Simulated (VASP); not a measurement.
**CdF2: single point with LDA**

The system is CdF2.

```xyz
3
Lattice="0.0000 2.6940 2.7479 2.6940 0.0000 2.7479 2.6940 2.6940 0.0000" Properties=species:S:1:pos:R:3 pbc="T T T"
Cd    0.0000    0.0000    0.0000
F     1.3470    1.3470    1.3739
F     4.0410    4.0410    4.1218
```

This cell differs from its parent crystal: zz strain of +2 %.

| Item | Value |
| --- | --- |
| Program | VASP 6.6.1 |
| Task | single point |
| Functional | LDA |
| Potentials or basis | VASP PAW LDA potentials, release 64 (Cd, F) |
| Cutoff | 520 eV |
| k mesh | 8 × 8 × 8 |
| Occupations | fermi-dirac, width 0.02 eV |
| Spin | no spin polarisation |

* Pressure: -6.7 GPa
* Band gap on the k mesh: 2.71 eV (least direct gap 3.19 eV)

Stress tensor (GPa, compression positive):
```
-5.95  0.00  0.00
 0.00 -5.95  0.00
 0.00  0.00 -8.12
```

Levels at points of the mesh, in eV from the valence-band top:
| k point | band 11 | band 12 | band 13 | band 14 | band 15 | band 16 |
| --- | --- | --- | --- | --- | --- | --- |
| (0.00, 0.00, 0.00) | -0.54 | -0.54 | -0.49 | 2.71 | 12.18 | 12.18 |
| (0.50, 0.00, 0.00) | -1.82 | -0.42 | -0.41 | 6.78 | 8.71 | 13.88 |
| (0.50, 0.50, 0.00) | -0.57 | -0.09 | -0.09 | 7.59 | 9.25 | 11.40 |
| (0.50, 0.00, 0.50) | -0.46 | -0.15 | -0.08 | 7.56 | 9.19 | 11.40 |

Run time: 24 s on 1 thread of AMD EPYC 9R45 96-Core Processor (Zen 5), on a shared host, peak memory 0.14 GiB.

Caveat: the cell differs from its parent crystal (zz strain of +2 %); the cell stands under tension. A k mesh can miss the band edges.
